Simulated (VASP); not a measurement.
# Yb (Pm-3m) in VASP: further runs

The runs below take Yb through single point, relaxation of cell and atoms, with LDA.

All numbers are computed with VASP 6.6.1; they aren't measurements. Logs are shortened: lines on timing, memory, paths and dates and some standing lists are left out, and cuts for length are marked.

## (1) The cell of the first run

Symmetry: Pm-3m, No. 221, cubic system. Conventional cell: a = 3.129 Å, b = 3.129 Å, c = 3.129 Å, α = 90.00°, β = 90.00°, γ = 90.00°. Yb (site symmetry m-3m) has 6 Yb at 3.13 Å within 4.1 Å.

This isn't the form of Yb at room conditions, which is fcc.

## (2) Single point, LDA

File INCAR:

```
SYSTEM = Yb
  PREC = Accurate
  ENCUT = 600
  EDIFF = 1E-6
  ISMEAR = 1
  SIGMA = 0.1
  LREAL = .FALSE.
  LASPH = .TRUE.
  NELM = 200
  ALGO = Normal
  ISIF = 2
  LWAVE = .FALSE.
  LCHARG = .FALSE.
  GGA = CA
  NBANDS = 18
  GGA_COMPAT = .FALSE.
  LMAXMIX = 6
```

File KPOINTS:

```
Automatic mesh
0
G
  6 6 6
  0 0 0
```

File POSCAR:

```
Yb
1.0
    3.1286921599      0.0000000000      0.0000000000
    0.0000000000      3.1286921599      0.0000000000
    0.0000000000      0.0000000000      3.1286921599
Yb
1
Direct
    0.0000000000      0.0000000000      0.0000000000
```

Potentials or basis: VASP PAW PBE potentials, release 64 (Yb).

On the command line:

```bash
$ cat potpaw_PBE.64/Yb/POTCAR > POTCAR
$ mpirun -np 1 vasp_std > vasp.out
```

OUTCAR:

```text
SYSTEM = Yb
   PREC = Accurate
   ENCUT = 600
   EDIFF = 1E-6
   ISMEAR = 1
   LREAL = .FALSE.
   LASPH = .TRUE.
   NELM = 200
   ISIF = 2
   GGA = CA

 ion  position               nearest neighbor table
   1  0.000  0.000  0.000-

  LATTYP: Found a simple cubic cell.
 ALAT       =     3.1286921599

  Lattice vectors:

 A1 = (   3.1286921599,   0.0000000000,   0.0000000000)
 A2 = (   0.0000000000,   3.1286921599,   0.0000000000)
 A3 = (   0.0000000000,   0.0000000000,   3.1286921599)

Analysis of symmetry for initial positions (statically):
=====================================================================
 Subroutine PRICEL returns:
 Original cell was already a primitive cell.

 Routine SETGRP: Setting up the symmetry group for a
 simple cubic supercell.

 Subroutine GETGRP returns: Found 48 space group operations
 (whereof 48 operations were pure point group operations)
 out of a pool of 48 trial point group operations.

The static configuration has the point symmetry O_h .

Analysis of symmetry for dynamics (positions and initial velocities):
=====================================================================
 Subroutine PRICEL returns:
 Original cell was already a primitive cell.

 Routine SETGRP: Setting up the symmetry group for a
 simple cubic supercell.

 Subroutine GETGRP returns: Found 48 space group operations
 (whereof 48 operations were pure point group operations)
 out of a pool of 48 trial point group operations.

The dynamic configuration has the point symmetry O_h .

 Subroutine INISYM returns: Found 48 space group operations
 (whereof 48 operations are pure point group operations),
 and found     1 'primitive' translations

----------------------------------------------------------------------------------------

                                     Primitive cell

  volume of cell :      30.6259

  direct lattice vectors                    reciprocal lattice vectors
     3.128692160  0.000000000  0.000000000     0.319622369  0.000000000  0.000000000
     0.000000000  3.128692160  0.000000000     0.000000000  0.319622369  0.000000000
     0.000000000  0.000000000  3.128692160     0.000000000  0.000000000  0.319622369

  length of vectors
     3.128692160  3.128692160  3.128692160     0.319622369  0.319622369  0.319622369

  position of ions in fractional coordinates (direct lattice)
     0.000000000  0.000000000  0.000000000

  ion indices of the primitive-cell ions
   primitive index   ion index
                 1           1

----------------------------------------------------------------------------------------

 KPOINTS: Automatic mesh

Automatic generation of k-mesh.
 Grid dimensions read from file:
 generate k-points for:    6    6    6

 Generating k-lattice:

  Cartesian coordinates                     Fractional coordinates (reciprocal lattice)
     0.053270395  0.000000000  0.000000000     0.166666667  0.000000000  0.000000000
     0.000000000  0.053270395  0.000000000     0.000000000  0.166666667  0.000000000
     0.000000000  0.000000000  0.053270395     0.000000000  0.000000000  0.166666667

  Length of vectors
     0.053270395  0.053270395  0.053270395

  Shift w.r.t. Gamma in fractional coordinates (k-lattice)
     0.000000000  0.000000000  0.000000000

 Subroutine IBZKPT returns following result:
 ===========================================

 Found     20 irreducible k-points:

 Following reciprocal coordinates:
            Coordinates               Weight
  0.000000  0.000000  0.000000      1.000000
  0.166667  0.000000  0.000000      6.000000
  0.333333  0.000000  0.000000      6.000000
  0.500000  0.000000  0.000000      3.000000
  0.166667  0.166667  0.000000     12.000000
  0.333333  0.166667  0.000000     24.000000
[... 12 lines left out ...]
  0.500000  0.500000  0.333333      6.000000
  0.500000  0.500000  0.500000      1.000000
   k-points           NKPTS =     20   k-points in BZ     NKDIM =     20   number of bands    NBANDS=     18
   number of dos      NEDOS =    301   number of ions     NIONS =      1
   total plane-waves  NPLWV =  21952
   dimension x,y,z NGX =    28 NGY =   28 NGZ =   28
   dimension x,y,z NGXF=    56 NGYF=   56 NGZF=   56
   ions per type =               1
   NGX,Y,Z   is equivalent  to a cutoff of  14.88, 14.88, 14.88 a.u.
   NGXF,Y,Z  is equivalent  to a cutoff of  29.76, 29.76, 29.76 a.u.
 SYSTEM =  Yb
   PREC   = accura    normal or accurate (medium, high low for compatibility)
   ISTART =      0    job   : 0-new  1-cont  2-samecut
   ICHARG =      2    charge: 1-file 2-atom 10-const
   ISPIN  =      1    spin polarized calculation?
   LNONCOLLINEAR =      F non collinear calculations
   LSORBIT =      F    spin-orbit coupling
   LASPH  =      T    aspherical Exc in radial PAW
   ENCUT  =  600.0 eV  44.10 Ry    6.64 a.u.   6.25  6.25  6.25*2*pi/ulx,y,z
   NELM   =    200;   NELMIN=  2; NELMDL= -5     # of ELM steps
   EDIFF  = 0.1E-05   stopping-criterion for ELM
   LREAL  =      F    real-space projection
   EDIFFG = 0.1E-04   stopping-criterion for IOM
   NSW    =      0    number of steps for IOM
   IBRION =     -1    ionic relax: 0-MD 1-quasi-New 2-CG
   NFREE  =      0    steps in history (QN), initial steepest desc. (CG)
   ISIF   =      2    stress and relaxation
   ISYM   =      2    0-nonsym 1-usesym 2-fastsym
   POTIM  = 0.5000    time-step for ionic-motion
   TEBEG  =    0.0;   TEEND  =   0.0 temperature during run
   PSTRESS=    0.0 pullay stress
   NELECT =      24.0000    total number of electrons
   NUPDOWN=      -1.0000    fix difference up-down
   EMIN   =  10.00;   EMAX   =-10.00  energy-range for DOS
   EFERMI =   0.00;   METHOD = LEGACY
   ISMEAR =     1;   SIGMA  =   0.10  broadening in eV -4-tet -1-fermi 0-gaus
   EFERMI_NEDOS =   21; number of points for ismear=-14 and -15
   IALGO  =     38    algorithm
   IMIX   =      4    mixing-type and parameters
     AMIX     =   0.40;   BMIX     =  1.00
     AMIX_MAG =   1.60;   BMIX_MAG =  1.00
  volume/ion in A,a.u.               =      30.63       206.67
  Fermi-wavevector in a.u.,A,eV,Ry     =   1.509324  2.852208 30.994864  2.278058
  Thomas-Fermi vector in A             =   2.619661
   LORBIT       =      0    0 simple, 1 ext, 2 COOP (PROOUT), +10 PAW based schemes
   GGA     = CA    functional components
   LHFCALC =     F    Hartree Fock is set to
   AEXX    =    0.0000 exact exchange contribution
   IVDW    =     0    specifies the selected vdW correction
   LEPSILON=     F    determine dielectric tensor
   LRPA    =     F    only Hartree local field effects (RPA)
 non-spin polarized calculation
 Methfessel and Paxton  Order N= 1 SIGMA  =   0.10
  energy-cutoff  :      600.00
  volume of cell :       30.63
 maximum number of plane-waves:      1064
 NGX is ok and might be reduce to    28

 number of electron      24.0000002 magnetization

 Free energy of the ion-electron system (eV)
  ---------------------------------------------------
  ext. energy  EPLUGINS =         0.00000000
  ---------------------------------------------------
  free energy    TOTEN  =        -3.65314216 eV

  energy without entropy =       -3.65209716  energy(sigma->0) =       -3.65279383

 E-fermi :   1.5696     XC(G=0): -10.4688

 val. band max:        1.5279675797   @ k =   0.5000   0.1667   0.1667
 cond. band min:       1.5890668125   @ k =   0.5000   0.1667   0.1667
 fundamental gap:      0.0610992328
 Fermi energy:         1.5696204102

 k-point     1 :       0.0000    0.0000    0.0000
  band No.  band energies     occupation
      1     -49.8425      2.00000
      2     -21.9867      2.00000
      3     -21.9867      2.00000
      4     -21.9867      2.00000
      5      -3.5540      2.00000
      6       1.1334      2.00000
[... 10 lines left out ...]
     17       9.4087      0.00000
     18      13.3646      0.00000

 k-point     2 :       0.1667    0.0000    0.0000
  band No.  band energies     occupation
      1     -49.8293      2.00000
      2     -22.2210      2.00000
      3     -21.9666      2.00000
      4     -21.9666      2.00000
      5      -2.9389      2.00000
      6       1.0931      2.00000
[... 10 lines left out ...]
     17       9.5032      0.00000
     18      11.3009      0.00000

 k-point     3 :       0.3333    0.0000    0.0000
  band No.  band energies     occupation
      1     -49.8027      2.00000
      2     -22.6617      2.00000
      3     -21.9262      2.00000
      4     -21.9262      2.00000
      5      -1.4891      2.00000
      6       1.0252      2.00000
[... 10 lines left out ...]
     17       9.6996      0.00000
     18      10.4749      0.00000

 k-point     4 :       0.5000    0.0000    0.0000
  band No.  band energies     occupation
      1     -49.7894      2.00000
      2     -22.8700      2.00000
      3     -21.9059      2.00000
      4     -21.9059      2.00000
      5      -0.3545      2.00000
      6       0.9287      2.00000
[... 10 lines left out ...]
     17       9.8019      0.00000
     18      11.8980      0.00000

 k-point     5 :       0.1667    0.1667    0.0000
  band No.  band energies     occupation
      1     -49.8162      2.00000
      2     -22.2099      2.00000
      3     -22.1853      2.00000
      4     -21.9468      2.00000
      5      -2.3338      2.00000
      6       1.0873      2.00000
[... 10 lines left out ...]
     17       8.5923      0.00000
     18      12.6585      0.00000

 k-point     6 :       0.3333    0.1667    0.0000
  band No.  band energies     occupation
      1     -49.7898      2.00000
      2     -22.6330      2.00000
      3     -22.1502      2.00000
      4     -21.9070      2.00000
      5      -0.9203      2.00000
      6       1.0300      2.00000
[... 10 lines left out ...]
     17       8.6395      0.00000
     18      11.1603      0.00000

 k-point     7 :       0.5000    0.1667    0.0000
  band No.  band energies     occupation
      1     -49.7766      2.00000
      2     -22.8386      2.00000
      3     -22.1267      2.00000
      4     -21.8869      2.00000
      5       0.3219      2.00000
      6       0.8891      2.00000
[... 10 lines left out ...]
     17       8.7735      0.00000
     18      11.9064      0.00000

 k-point     8 :       0.3333    0.3333    0.0000
  band No.  band energies     occupation
      1     -49.7638      2.00000
      2     -22.5854      2.00000
      3     -22.5629      2.00000
      4     -21.8683      2.00000
      5       0.1181      2.00000
      6       1.0175      2.00000
[... 10 lines left out ...]
     17       7.2833      0.00000
     18      11.6789      0.00000
[... 145 lines left out ...]
     17       8.4246      0.00000
     18      12.2823      0.00000

 k-point    16 :       0.5000    0.5000    0.1667
  band No.  band energies     occupation
      1     -49.7252      2.00000
      2     -22.7144      2.00000
      3     -22.7144      2.00000
      4     -22.0393      2.00000
      5       0.3853      2.00000
      6       1.0384      2.00000
[... 10 lines left out ...]
     17       8.7591      0.00000
     18      11.6458      0.00000

 k-point    17 :       0.3333    0.3333    0.3333
  band No.  band energies     occupation
      1     -49.7255      2.00000
      2     -22.5119      2.00000
      3     -22.4826      2.00000
      4     -22.4826      2.00000
      5       0.8246      2.00000
      6       1.0953      2.00000
[... 10 lines left out ...]
     17       6.9318      0.00000
     18      11.4374      0.00000

 k-point    18 :       0.5000    0.3333    0.3333
  band No.  band energies     occupation
      1     -49.7127      2.00000
      2     -22.6867      2.00000
      3     -22.4740      2.00000
      4     -22.4555      2.00000
      5       0.8808      2.00000
      6       1.0981      2.00000
[... 10 lines left out ...]
     17       9.8788      0.00000
     18      10.4708      0.00000

 k-point    19 :       0.5000    0.5000    0.3333
  band No.  band energies     occupation
      1     -49.7000      2.00000
      2     -22.6567      2.00000
      3     -22.6567      2.00000
      4     -22.4378      2.00000
      5       0.9255      2.00000
      6       1.0818      2.00000
[... 10 lines left out ...]
     17      10.3919      0.00000
     18      10.3924      0.00000

 k-point    20 :       0.5000    0.5000    0.5000
  band No.  band energies     occupation
      1     -49.6873      2.00000
      2     -22.6276      2.00000
      3     -22.6276      2.00000
      4     -22.6276      2.00000
      5       1.0551      2.00000
      6       1.1161      2.00000
[... 10 lines left out ...]
     17      10.9838      0.00000
     18      10.9872      0.00000

------------------------ aborting loop because EDIFF is reached ----------------------------------------

  FORCE on cell =-STRESS in cart. coord.  units (eV):
  Direction    XX          YY          ZZ          XY          YZ          ZX
  --------------------------------------------------------------------------------------
  -------------------------------------------------------------------------------------
  Total       -0.2524698     -0.2524698     -0.2524698      0.0000000      0.0000000      0.0000000
  in kB      -13.2078310    -13.2078310    -13.2078310      0.0000000      0.0000000      0.0000000
  external PRESSURE =     -13.2078310 kB  Pullay stress =       0.0000000 kB

 VOLUME and BASIS-vectors are now :
 -----------------------------------------------------------------------------
  energy-cutoff  :      600.00
  volume of cell :       30.63
      direct lattice vectors                 reciprocal lattice vectors
     3.128692160  0.000000000  0.000000000     0.319622369  0.000000000  0.000000000
     0.000000000  3.128692160  0.000000000     0.000000000  0.319622369  0.000000000
     0.000000000  0.000000000  3.128692160     0.000000000  0.000000000  0.319622369

 POSITION                                       TOTAL-FORCE (eV/Angst)
 -----------------------------------------------------------------------------------
      0.00000      0.00000      0.00000         0.000000      0.000000      0.000000
 -----------------------------------------------------------------------------------
    total drift:                               -0.000000     -0.000000     -0.000000

  FREE ENERGIE OF THE ION-ELECTRON SYSTEM (eV)
  ---------------------------------------------------
  free  energy   TOTEN  =        -3.6531421628 eV

  energy  without entropy=       -3.6520971586  energy(sigma->0) =       -3.65279383
```

It took 17 s on 1 thread of Intel Xeon (Emerald Rapids), shared host; peak memory 0.16 GiB.

What came out:

- Free energy: -3.6531 eV
- Pressure: -1.3 GPa
- Band gap on the k mesh: zero (bands 12 and 13 overlap by 0.11 eV)

Levels at points of the mesh, in eV from the Fermi level:
```tsv
k point	band 10	band 11	band 12	band 13	band 14	band 15
(0.00, 0.00, 0.00)	-0.40	-0.40	-0.29	0.33	0.33	7.84
(0.50, 0.00, 0.00)	-0.32	-0.28	-0.28	0.53	1.26	4.37
(0.50, 0.50, 0.00)	-0.37	-0.29	-0.27	0.79	4.53	4.53
(0.50, 0.50, 0.50)	-0.31	-0.31	0.13	0.13	0.13	6.58
```

Caveat: the PAW data sets were made with another functional, which shifts forces and pressure a little; spin-orbit coupling is left out, which moves the levels of the heavy elements. Spin polarisation is off, so any magnetic state and its effect on volume and gap are missing.

## (3) Relaxation of cell and atoms, LDA

This run uses another cell than the first one, of 30.36 Å³/atom.

File INCAR:

```
SYSTEM = Yb
PREC = Accurate
ENCUT = 600
EDIFF = 1E-7
ISMEAR = 1
SIGMA = 0.1
LREAL = .FALSE.
LASPH = .TRUE.
NELM = 200
ALGO = Normal
ISIF = 3
LWAVE = .FALSE.
LCHARG = .FALSE.
GGA = CA
IBRION = 2
NSW = 80
EDIFFG = -0.02
GGA_COMPAT = .FALSE.
NELMIN = 4
LMAXMIX = 6
```

KPOINTS is that of step 2.

File POSCAR:

```
Yb
1.0
    3.1195938840      0.0000000000      0.0000000000
    0.0000000000      3.1195938840      0.0000000000
    0.0000000000      0.0000000000      3.1195938840
Yb
1
Direct
    0.0000000000      0.0000000000      0.0000000000
```

Potentials or basis: VASP PAW PBE potentials, release 64 (Yb).

On the command line:

```bash
$ cat potpaw_PBE.64/Yb/POTCAR > POTCAR
$ mpirun -np 1 vasp_std > vasp.out
```

Run time: 53 s. Hardware: 1 thread of Intel Xeon (Emerald Rapids), shared host; peak memory 0.16 GiB.

Results (log left out):

* Free energy: -3.6532 eV
* Relaxed volume: 30.31 Å³/atom
* Relaxed cell: a = 3.118 Å, b = 3.118 Å, c = 3.118 Å, α = 90.00°, β = 90.00°, γ = 90.00°
* Space group after relaxing (to 0.1 Å): Pm-3m (No. 221)
* Ionic steps: 3
* Pressure after relaxing: 0.1 GPa
* Band gap on the k mesh: zero (bands 12 and 13 overlap by 0.08 eV)

Final structure:
```xyz
1
Lattice="3.1178 0.0000 0.0000 0.0000 3.1178 0.0000 0.0000 0.0000 3.1178" Properties=species:S:1:pos:R:3 pbc="T T T"
Yb    0.0000    0.0000    0.0000
```

Levels at points of the mesh, in eV from the Fermi level:
```
           k point  band 8  band 9  band 10  band 11  band 12  band 13  band 14  band 15  band 16
(0.00, 0.00, 0.00)   -0.45   -0.41    -0.41    -0.41    -0.29     0.31     0.31     7.90     7.90
(0.50, 0.00, 0.00)   -0.42   -0.42    -0.32    -0.29    -0.29     0.56     1.24     4.39     4.39
(0.50, 0.50, 0.00)   -0.41   -0.41    -0.38    -0.29    -0.28     0.80     4.59     4.59     5.18
(0.50, 0.50, 0.50)   -0.46   -0.32    -0.32    -0.32     0.10     0.10     0.10     6.59     9.53
```

Caveat: the PAW data sets were made with another functional, which shifts forces and pressure a little; spin-orbit coupling is left out, which moves the levels of the heavy elements. Spin polarisation is off, so any magnetic state and its effect on volume and gap are missing.

## (4) Single point, LDA

This run uses another cell than the first one, of 30.36 Å³/atom.

File INCAR:

```
ALGO     = Normal         # electronic algorithm
EDIFF    = 1E-6           # SCF threshold, eV
ENCUT    = 600            # plane-wave cutoff, eV
GGA      = CA             # functional
GGA_COMPAT= False        
ISIF     = 2              # what is computed and relaxed
ISMEAR   = 1              # smearing method
LASPH    = True           # aspherical terms in the spheres
LCHARG   = False          # write CHGCAR
LMAXMIX  = 6              # l up to which the mixer works
LREAL    = False          # projectors in reciprocal space
LWAVE    = False          # write WAVECAR
NBANDS   = 18             # bands
NELM     = 200            # most SCF steps
PREC     = Accurate       # precision mode
SIGMA    = 0.0443         # smearing width, eV
```

File KPOINTS:

```
k-points
0
Gamma
  5 5 5
```

POSCAR is that of step 3.

On the command line:

```bash
$ cat potpaw_PBE.64/Yb/POTCAR > POTCAR
$ mpirun -np 1 vasp_std > vasp.out
```

Wall time 15 s (1 thread of Intel Xeon 8481C, shared host); peak memory 0.15 GiB.

The run converged, but its numbers aren't listed here, since they failed a check.

Caveat: the k points lie up to 0.40 Å⁻¹ apart; the mesh shows a gap though the element is a metal; the PAW data sets were made with another functional, which shifts forces and pressure a little; spin-orbit coupling is left out, which moves the levels of the heavy elements.

The gap in the log of VASP goes by the Fermi energy; the results here count the filled bands.